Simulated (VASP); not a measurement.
A run of VASP 6.6.1 is set up as follows.

INCAR

```
  PREC = Accurate
  ENCUT = 520
  EDIFF = 1E-6
  ISMEAR = 0
  SIGMA = 0.15
  LREAL = F
  LASPH = T
  NELM = 80
  ALGO = Normal
  ISIF = 2
  LWAVE = F
  LCHARG = F
  GGA = PE
  IVDW = 12
  NBANDS = 54
```

Contents of KPOINTS:

```
regular mesh
0
Gamma
  18 18 4
```

The input POSCAR:

```
W2N3
1.0
    3.1262719401      0.0000000000      0.0000000000
   -1.5631359700      2.7074309192      0.0000000000
    0.0000000000      0.0000000000     14.0802007088
W N
4 6
Direct
    0.6666666667      0.3333333333      0.1546446963
    0.3333333333      0.6666666667      0.8453553037
    0.3333333333      0.6666666667      0.6546446963
    0.6666666667      0.3333333333      0.3453553037
    0.6666666667      0.3333333333      0.9182231591
    0.3333333333      0.6666666667      0.0817768409
    0.3333333333      0.6666666667      0.4182231591
    0.6666666667      0.3333333333      0.5817768409
    0.6666666667      0.3333333333      0.7500000000
    0.3333333333      0.6666666667      0.2500000000
```

Potentials or basis: VASP PAW PBE potentials, release 64 (W_sv, N).

Run with:

```bash
$ cat potpaw_PBE.64/W_sv/POTCAR potpaw_PBE.64/N/POTCAR > POTCAR
$ mpirun -np 1 vasp_std > vasp.out
```

Q: Estimate the pressure.

A: -18.1 GPa.

Q: What does it give for the largest force?

A: 2.027 eV/Å.

Q: Predict the band gap on the k mesh.

A: Zero (bands 43 and 44 overlap by 1.82 eV).

Q: Estimate the dispersion energy per atom.

A: -0.316 eV.

Forces in eV/Å, atoms in the order of the input:
```
W    0.000  0.000 -2.027
W    0.000  0.000  2.027
W    0.000  0.000 -2.027
W    0.000  0.000  2.027
N    0.000  0.000  0.413
N    0.000  0.000 -0.413
N    0.000  0.000  0.413
N    0.000  0.000 -0.413
N    0.000  0.000  0.000
N    0.000  0.000  0.000
```

Caveat: the cell differs from its parent crystal (strain +0.080 along x and y, -0.080 along z); the stress differs along the axes, from -37 to 21 GPa; spin-orbit coupling is left out, which moves the levels of the heavy elements; forces of over 1 eV/Å act on the atoms, so gaps and moduli don't describe the material at rest.

Cost: the PBE+D3(BJ) single point behind this (10 atoms in its input) took 15 min on one MPI rank of Intel Xeon Platinum 8259CL (Skylake/Cascade Lake). The host was shared, so the time is rough.
